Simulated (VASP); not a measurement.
# Fe (Fmmm) in VASP: a series of runs

Fe is run at these levels: PBEsol; tasks: single point.

Program: VASP 6.6.1. These are calculated values, not measurements. Logs are shortened: lines on timing, memory, paths and dates and some standing lists are left out, and cuts for length are marked.

## (1) The cell of the first run

It takes space group Fmmm (No. 69, orthorhombic). The conventional cell has a = 2.997 Å, b = 3.883 Å, c = 3.930 Å, α = 90.00°, β = 90.00°, γ = 90.00°. Within 3.2 Å of Fe (site symmetry mmm) lie 14 Fe at 2.45 to 3.00 Å.

## (2) Single point, PBEsol, collinear spin, ferromagnetic start

The input, INCAR:

```
  PREC = Accurate
  ENCUT = 520
  EDIFF = 1E-6
  ISMEAR = -1
  SIGMA = 0.05
  LREAL = False
  LASPH = True
  NELM = 150
  ALGO = Normal
  ISIF = 2
  LWAVE = False
  LCHARG = False
  ISPIN = 2
  MAGMOM = 1.5
  LORBIT = 11
  NUPDOWN = 1.5
  LMAXMIX = 4
  GGA = PS
  NBANDS = 14
```

The input, KPOINTS:

```
Automatic mesh
0
Gamma
  11 11 11
```

The input, POSCAR:

```
Fe
1.0
    0.0000000000      1.9417396906      1.9651051623
    1.4984397099      0.0000000000      1.9651051623
    1.4984397099      1.9417396906      0.0000000000
Fe
1
Direct
    0.0000000000      0.0000000000      0.0000000000
```

Potentials or basis: VASP PAW PBE potentials, release 64 (Fe).

Started as:

```console
> cat potpaw_PBE.64/Fe/POTCAR > POTCAR
> mpirun -np 1 vasp_std > vasp.out
```

OUTCAR:

```text
PREC = Accurate
   ENCUT = 520
   EDIFF = 1E-6
   ISMEAR = -1
   LREAL = False
   LASPH = True
   NELM = 150
   ISIF = 2
   ISPIN = 2
   LORBIT = 11
   NUPDOWN = 1.5
   GGA = PS

 ion  position               nearest neighbor table
   1  0.000  0.000  0.000-

  LATTYP: Found a face centered orthorhombic cell.
 ALAT       =     2.9968794198
 B/A-ratio  =     1.2958410524
 C/A-ratio  =     1.3114342535

  Lattice vectors:

 A1 = (   0.0000000000,   1.9417396906,   1.9651051623)
 A2 = (   1.4984397099,   0.0000000000,   1.9651051623)
 A3 = (   1.4984397099,   1.9417396906,   0.0000000000)

Analysis of symmetry for initial positions (statically):
=====================================================================
 Subroutine PRICEL returns:
 Original cell was already a primitive cell.

 Routine SETGRP: Setting up the symmetry group for a
 face centered orthorhombic supercell.

 Subroutine GETGRP returns: Found  8 space group operations
 (whereof  8 operations were pure point group operations)
 out of a pool of  8 trial point group operations.

The static configuration has the point symmetry D_2h.

Analysis of symmetry for dynamics (positions and initial velocities):
=====================================================================
 Subroutine PRICEL returns:
 Original cell was already a primitive cell.

 Routine SETGRP: Setting up the symmetry group for a
 face centered orthorhombic supercell.

 Subroutine GETGRP returns: Found  8 space group operations
 (whereof  8 operations were pure point group operations)
 out of a pool of  8 trial point group operations.

The dynamic configuration has the point symmetry D_2h.

Analysis of structural, dynamic, and magnetic symmetry:
=====================================================================
 Subroutine PRICEL returns:
 Original cell was already a primitive cell.

 Routine SETGRP: Setting up the symmetry group for a
 face centered orthorhombic supercell.

 Subroutine GETGRP returns: Found  8 space group operations
 (whereof  8 operations were pure point group operations)
 out of a pool of  8 trial point group operations.

The overall configuration has the point symmetry D_2h.

 Subroutine INISYM returns: Found  8 space group operations
 (whereof  8 operations are pure point group operations),
 and found     1 'primitive' translations

----------------------------------------------------------------------------------------

                                     Primitive cell

  volume of cell :      11.4353

  direct lattice vectors                    reciprocal lattice vectors
     0.000000000  1.941739691  1.965105162    -0.333680426  0.257501045  0.254439309
     1.498439710  0.000000000  1.965105162     0.333680426 -0.257501045  0.254439309
     1.498439710  1.941739691  0.000000000     0.333680426  0.257501045 -0.254439309

  length of vectors
     2.762605894  2.471226388  2.452687218     0.492329947  0.492329947  0.492329947

  position of ions in fractional coordinates (direct lattice)
     0.000000000  0.000000000  0.000000000

  ion indices of the primitive-cell ions
   primitive index   ion index
                 1           1

----------------------------------------------------------------------------------------

 KPOINTS: Automatic mesh

Automatic generation of k-mesh.
 Grid dimensions read from file:
 generate k-points for:   11   11   11

 Generating k-lattice:

  Cartesian coordinates                     Fractional coordinates (reciprocal lattice)
    -0.030334584  0.023409186  0.023130846     0.090909091  0.000000000  0.000000000
     0.030334584 -0.023409186  0.023130846     0.000000000  0.090909091  0.000000000
     0.030334584  0.023409186 -0.023130846     0.000000000  0.000000000  0.090909091

  Length of vectors
     0.044757268  0.044757268  0.044757268

  Shift w.r.t. Gamma in fractional coordinates (k-lattice)
     0.000000000  0.000000000  0.000000000

 Subroutine IBZKPT returns following result:
 ===========================================

 Found    216 irreducible k-points:

 Following reciprocal coordinates:
            Coordinates               Weight
  0.000000  0.000000  0.000000      1.000000
  0.090909  0.000000 -0.000000      8.000000
  0.181818 -0.000000 -0.000000      8.000000
  0.272727 -0.000000 -0.000000      8.000000
  0.363636 -0.000000 -0.000000      8.000000
  0.454545 -0.000000  0.000000      8.000000
[... 16 lines left out ...]
 -0.272727  0.181818 -0.000000      8.000000
 -0.181818  0.181818  0.000000      4.000000
 [... further k-points ...]
   k-points           NKPTS =    216   k-points in BZ     NKDIM =    216   number of bands    NBANDS=     14
   number of dos      NEDOS =    301   number of ions     NIONS =      1
   total plane-waves  NPLWV =   7776
   dimension x,y,z NGX =    24 NGY =   18 NGZ =   18
   dimension x,y,z NGXF=    48 NGYF=   36 NGZF=   36
   ions per type =               1
   NGX,Y,Z   is equivalent  to a cutoff of  14.44, 12.11, 12.20 a.u.
   NGXF,Y,Z  is equivalent  to a cutoff of  28.89, 24.22, 24.40 a.u.
 SYSTEM =  unknown system
   PREC   = accura    normal or accurate (medium, high low for compatibility)
   ISTART =      0    job   : 0-new  1-cont  2-samecut
   ICHARG =      2    charge: 1-file 2-atom 10-const
   ISPIN  =      2    spin polarized calculation?
   LNONCOLLINEAR =      F non collinear calculations
   LSORBIT =      F    spin-orbit coupling
   LASPH  =      T    aspherical Exc in radial PAW
   ENCUT  =  520.0 eV  38.22 Ry    6.18 a.u.   5.14  4.59  4.56*2*pi/ulx,y,z
   NELM   =    150;   NELMIN=  2; NELMDL= -5     # of ELM steps
   EDIFF  = 0.1E-05   stopping-criterion for ELM
   LREAL  =      F    real-space projection
   EDIFFG = 0.1E-04   stopping-criterion for IOM
   NSW    =      0    number of steps for IOM
   IBRION =     -1    ionic relax: 0-MD 1-quasi-New 2-CG
   NFREE  =      0    steps in history (QN), initial steepest desc. (CG)
   ISIF   =      2    stress and relaxation
   ISYM   =      2    0-nonsym 1-usesym 2-fastsym
   POTIM  = 0.5000    time-step for ionic-motion
   TEBEG  =    0.0;   TEEND  =   0.0 temperature during run
   PSTRESS=    0.0 pullay stress
   NELECT =       8.0000    total number of electrons
   NUPDOWN=       1.5000    fix difference up-down
   EMIN   =  10.00;   EMAX   =-10.00  energy-range for DOS
   EFERMI =   0.00;   METHOD = LEGACY
   ISMEAR =    -1;   SIGMA  =   0.05  broadening in eV -4-tet -1-fermi 0-gaus
   EFERMI_NEDOS =   21; number of points for ismear=-14 and -15
   IALGO  =     38    algorithm
   IMIX   =      4    mixing-type and parameters
     AMIX     =   0.40;   BMIX     =  1.00
     AMIX_MAG =   1.60;   BMIX_MAG =  1.00
  volume/ion in A,a.u.               =      11.44        77.17
  Fermi-wavevector in a.u.,A,eV,Ry     =   1.453303  2.746344 28.736719  2.112089
  Thomas-Fermi vector in A             =   2.570585
   LORBIT       =     11    0 simple, 1 ext, 2 COOP (PROOUT), +10 PAW based schemes
   GGA     = PS    functional components
   LHFCALC =     F    Hartree Fock is set to
   AEXX    =    0.0000 exact exchange contribution
   IVDW    =     0    specifies the selected vdW correction
   LEPSILON=     F    determine dielectric tensor
   LRPA    =     F    only Hartree local field effects (RPA)
 spin polarized calculation
  energy-cutoff  :      520.00
  volume of cell :       11.44
 maximum number of plane-waves:       337
 NGX is ok and might be reduce to    24

 number of electron       8.0000000 magnetization       1.5000000

 Free energy of the ion-electron system (eV)
  ---------------------------------------------------
  ext. energy  EPLUGINS =         0.00000000
  ---------------------------------------------------
  free energy    TOTEN  =        -8.74896276 eV

  energy without entropy =       -8.73573203  energy(sigma->0) =       -8.74234739

 E-fermi :   5.9744     XC(G=0): -13.2614

 val. band max:        5.9727432132   @ k =  -0.4545   0.1818   0.0909
 cond. band min:       5.3955040130   @ k =  -0.0909   0.3636   0.3636
 fundamental gap:     -0.5772392002
 Fermi energy:         5.3932091249

 spin component 1

 k-point     1 :       0.0000    0.0000    0.0000
  band No.  band energies     occupation
      1      -2.8207      1.00000
      2       3.3874      1.00000
      3       3.4848      1.00000
      4       3.8250      1.00000
      5       4.4757      1.00000
      6       4.8319      0.99999
      7      29.4261      0.00000
      8      30.8988      0.00000
      9      31.1643      0.00000
     10      35.0945      0.00000
     11      36.1297      0.00000
     12      36.4584      0.00000
     13      36.9992      0.00000
     14      37.0894      0.00000

 k-point     2 :       0.0909    0.0000   -0.0000
  band No.  band energies     occupation
      1      -2.4900      1.00000
      2       3.3995      1.00000
      3       3.4891      1.00000
      4       3.8929      1.00000
      5       4.4263      1.00000
      6       4.7959      0.99999
      7      27.9895      0.00000
      8      29.9210      0.00000
      9      30.7861      0.00000
     10      34.0662      0.00000
     11      35.0969      0.00000
     12      35.6234      0.00000
     13      36.6337      0.00000
     14      38.9718      0.00000
[... 343 lines left out ...]
      1       1.3468      1.00000
      2       2.6470      1.00000
      3       3.1195      1.00000
      4       4.5842      1.00000
      5       4.8126      0.99999
      6       7.0305      0.00000
      7      16.8559      0.00000
      8      19.8940      0.00000
      9      26.6612      0.00000
     10      32.2609      0.00000
     11      35.7888      0.00000
     12      39.4384      0.00000
     13      41.8317      0.00000
     14      44.7524      0.00000

 k-point    24 :      -0.1818    0.1818    0.0000
  band No.  band energies     occupation
      1       0.4226      1.00000
      2       2.7690      1.00000
      3       3.1277      1.00000
      4       4.4796      1.00000
      5       4.6650      1.00000
      6       5.7823      0.00042
      7      20.4622      0.00000
      8      21.3214      0.00000
      9      28.2401      0.00000
     10      31.8084      0.00000
     11      35.3083      0.00000
     12      38.7565      0.00000
     13      41.8465      0.00000
     14      42.5377      0.00000

 [... further k-points ...]

 spin component 2

 k-point     1 :       0.0000    0.0000    0.0000
  band No.  band energies     occupation
      1      -2.7068      1.00000
      2       4.5215      1.00000
      3       4.6480      1.00000
      4       5.1461      1.00000
      5       6.4262      0.00012
      6       7.0241      0.00000
      7      29.2457      0.00000
      8      30.7723      0.00000
      9      31.0604      0.00000
     10      35.4111      0.00000
     11      36.2375      0.00000
     12      37.1954      0.00000
     13      37.3521      0.00000
     14      37.4406      0.00000

 k-point     2 :       0.0909    0.0000   -0.0000
  band No.  band energies     occupation
      1      -2.3746      1.00000
      2       4.5337      1.00000
      3       4.6562      1.00000
      4       5.2048      1.00000
      5       6.3613      0.00044
      6       6.9790      0.00000
      7      28.0473      0.00000
      8      29.8517      0.00000
      9      30.7518      0.00000
     10      34.4531      0.00000
     11      35.4616      0.00000
     12      36.0442      0.00000
     13      36.8646      0.00000
     14      39.3757      0.00000
[... 343 lines left out ...]
      1       1.8702      1.00000
      2       3.7626      1.00000
      3       4.1293      1.00000
      4       6.3661      0.00040
      5       6.7434      0.00000
      6       8.2603      0.00000
      7      17.4331      0.00000
      8      20.3091      0.00000
      9      26.9645      0.00000
     10      32.3816      0.00000
     11      35.9153      0.00000
     12      39.6854      0.00000
     13      42.2336      0.00000
     14      45.1037      0.00000

 k-point    24 :      -0.1818    0.1818    0.0000
  band No.  band energies     occupation
      1       0.6550      1.00000
      2       3.9496      1.00000
      3       4.2423      1.00000
      4       6.2013      0.01058
      5       6.6693      0.00000
      6       7.1979      0.00000
      7      20.9417      0.00000
      8      21.6949      0.00000
      9      28.5662      0.00000
     10      31.8575      0.00000
     11      35.5365      0.00000
     12      38.9079      0.00000
     13      42.2217      0.00000
     14      42.8704      0.00000

 [... further k-points ...]

------------------------ aborting loop because EDIFF is reached ----------------------------------------

  FORCE on cell =-STRESS in cart. coord.  units (eV):
  Direction    XX          YY          ZZ          XY          YZ          ZX
  --------------------------------------------------------------------------------------
  -------------------------------------------------------------------------------------
  Total       -1.6923800     -1.2191164     -1.4250535      0.0000000      0.0000000      0.0000000
  in kB     -237.1168305   -170.8085736   -199.6621186      0.0000000      0.0000000      0.0000000
  external PRESSURE =    -202.5291742 kB  Pullay stress =       0.0000000 kB

 VOLUME and BASIS-vectors are now :
 -----------------------------------------------------------------------------
  energy-cutoff  :      520.00
  volume of cell :       11.44
      direct lattice vectors                 reciprocal lattice vectors
     0.000000000  1.941739691  1.965105162    -0.333680426  0.257501045  0.254439309
     1.498439710  0.000000000  1.965105162     0.333680426 -0.257501045  0.254439309
     1.498439710  1.941739691  0.000000000     0.333680426  0.257501045 -0.254439309

 POSITION                                       TOTAL-FORCE (eV/Angst)
 -----------------------------------------------------------------------------------
      0.00000      0.00000      0.00000         0.000000      0.000000      0.000000
 -----------------------------------------------------------------------------------
    total drift:                                0.000000     -0.000000      0.000000

  FREE ENERGIE OF THE ION-ELECTRON SYSTEM (eV)
  ---------------------------------------------------
  free  energy   TOTEN  =        -8.7489627556 eV

  energy  without entropy=       -8.7357320301  energy(sigma->0) =       -8.74234739

 total charge

# of ion       s       p       d       tot
------------------------------------------
    1        0.483   0.534   6.238   7.255

 magnetization (x)

# of ion       s       p       d       tot
------------------------------------------
    1       -0.013  -0.056   1.573   1.504
```

Wall time 33 s (1 thread of Intel Xeon Platinum 8559C (Emerald Rapids), shared host); peak memory 0.17 GiB.

Results:

| Quantity | Value |
| --- | --- |
| Free energy | -8.7490 eV |
| Pressure | -20.3 GPa |
| Net moment | 1.50 μB per cell |
| Site moments | Fe +1.50 μB |
| Valence electrons inside the program's atomic spheres | Fe 7.25 |

Caveat: the stress differs along the axes, from -24 to -17 GPa; the PAW data sets were made with another functional, which shifts forces and pressure a little; the total moment is fixed, so each spin has its own Fermi level and the state may be an excited one.

## (3) Single point, PBEsol, collinear spin, ferromagnetic start

The input, INCAR:

```
ALGO = Normal
EDIFF = 1E-6
ENCUT = 520
GGA = PS
ISIF = 2
ISMEAR = -1
ISPIN = 2
LASPH = T
LCHARG = T
LELF = T
LMAXMIX = 4
LORBIT = 11
LREAL = F
LVHAR = T
LWAVE = F
MAGMOM = 2.2
NBANDS = 14
NELM = 150
NUPDOWN = 2.2
PREC = Accurate
SIGMA = 0.05
```

The input, KPOINTS:

```
k-points
0
Gamma
  11 11 11
```

POSCAR is that of step 2.

Potentials or basis: VASP PAW PBE potentials, release 64 (Fe).

Started as:

```console
> cat potpaw_PBE.64/Fe/POTCAR > POTCAR
> mpirun -np 1 vasp_std > vasp.out
```

Wall time 34 s (1 thread of Intel Xeon Platinum 8559C (Emerald Rapids), shared host); peak memory 0.17 GiB.

It converged, with:

```
Free energy                                           : -8.8809 eV
Pressure                                              : -10.2 GPa
Net moment                                            : 2.20 μB per cell
Site moments                                          : Fe +2.19 μB
Valence electrons inside the program's atomic spheres : Fe 7.26
```

Stress tensor (GPa, compression positive):
```
-15.67   0.00   0.00
  0.00  -6.36   0.00
  0.00   0.00  -8.48
```

Caveat: the stress differs along the axes, from -16 to -6 GPa; the PAW data sets were made with another functional, which shifts forces and pressure a little; the total moment is fixed, so each spin has its own Fermi level and the state may be an excited one.
